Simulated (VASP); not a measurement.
The system is AlP.

```
P Al
1.0
     0.00000    2.74355    2.74355
     2.74355    0.00000    2.74355
     2.74355    2.74355    0.00000
P Al
1 1
Direct
  0.75000 0.75000 0.75000
  0.00000 0.00000 0.00000
```

Base run:

| Item | Value |
| --- | --- |
| Program | VASP 6.6.1 |
| Functional | PBE |
| Potentials or basis | VASP PAW PBE potentials, release 64 (P, Al) |
| Cutoff | 500 eV |
| k mesh | 8 × 8 × 8 |
| Occupations | fermi-dirac, width 0.05 eV |
| Spin | no spin polarisation |

Its results: band gap on the k mesh 1.61 eV, indirect (least direct gap 3.18 eV); pressure 0.9 GPa.

The run is repeated on the same cell with these changes: functional from PBE to LDA; potentials or basis from VASP PAW PBE potentials, release 64 (P, Al) to VASP PAW LDA potentials, release 64 (P, Al). What comes out?

Band gap on the k mesh 1.47 eV, indirect (least direct gap 2.99 eV); pressure -2.4 GPa.

A k mesh can miss the band edges.

Wall-clock times with 2 atoms in the input: LDA single point, 8.3 s; PBE single point, 9.1 s. They ran on one MPI rank of Intel Xeon Platinum 8375C (Ice Lake). The times give a sense of scale, and aren't a controlled comparison. The hosts were shared with other jobs.
